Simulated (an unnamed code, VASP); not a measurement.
GaP: VASP beside the unnamed code

Contents of INCAR:

```
PREC = Accurate
ENCUT = 450
EDIFF = 1E-7
ISMEAR = 0
SIGMA = 0.02
LREAL = F
LASPH = T
NELM = 120
ALGO = Normal
ISIF = 2
LWAVE = F
LCHARG = F
GGA = PS
IBRION = 2
NSW = 60
EDIFFG = -0.002
GGA_COMPAT = F
NELMIN = 4
```

Contents of KPOINTS:

```
regular mesh
0
Gamma
  9 9 9
```

POSCAR

```
GaP
1.0
    0.0435075976      2.7219440733      2.7219440733
    2.7219440733      0.0435075976      2.7219440733
    2.7219440733      2.7219440733      0.0435075976
Ga P
1 1
Direct
    0.0000000000      0.0000000000      0.0000000000
    0.2500000000      0.2500000000      0.2500000000
```

Input for the unnamed code:

```yaml
crystal:
  lattice:
    - [0.0435075976, 2.7219440733, 2.7219440733]
    - [2.7219440733, 0.0435075976, 2.7219440733]
    - [2.7219440733, 2.7219440733, 0.0435075976]
  atoms:
    - { symbol: Ga, position: [0.0, 0.0, 0.0] }
    - { symbol: P, position: [0.25, 0.25, 0.25] }
basis:
  ecutwfc: 420
kpoints:
  mp_grid: { grid: [9, 9, 9] }
hamiltonian:
  xc: pbesol
  pseudopotentials: { kind: paw }
scf:
  occupations: { method: gaussian, width: 0.02 }
output:
  forces: true
  stress: true
  eigenvalues: true
relax:
  adjacent_minimum: "off"
  f_tol: 0.002
  max_steps: 40
```

Change from the starting cell: strained cell.

Alike in both runs: task relaxation of the atoms; functional PBEsol; k mesh 9 × 9 × 9; occupations gaussian, width 0.02 eV; no spin polarisation.

|  | VASP | unnamed code |
| --- | --- | --- |
| version | VASP 6.6.1 | unnamed code |
| potentials or method | VASP PAW PBE potentials, release 64 (Ga_d, P), cutoff 450 eV | scalar-relativistic, plane waves, PAW |
| valence electrons in the cell | 18 | 18 |

```tsv
	VASP	unnamed code	unnamed code less VASP
gap on the k mesh at the Fermi level, each at its own relaxed structure (eV)	1.31	1.31	-0.002
```

VASP's potentials were made for PBE, not for PBEsol. The unnamed code's warnings: stress scf threshold loose.

Cost of the runs:

|  | VASP | unnamed code |
| --- | --- | --- |
| wall time | not given | 6.7 s |
| run on | 1 core | 2 threads |
| processor | virtual AMD Turin | Intel Xeon at 2.3 GHz |
| launch command | `mpirun -np 1 vasp_std > vasp.out` | `dft run input.yaml --threads 2 --pin off --max-ram 6144MiB --backend cpu --events-out ev --progress --plain --runs-dir out` |

Each run was timed once on a shared host, so it is rough. The unnamed code's time covers its whole relaxation, of 4 steps. The unnamed code was a development build.
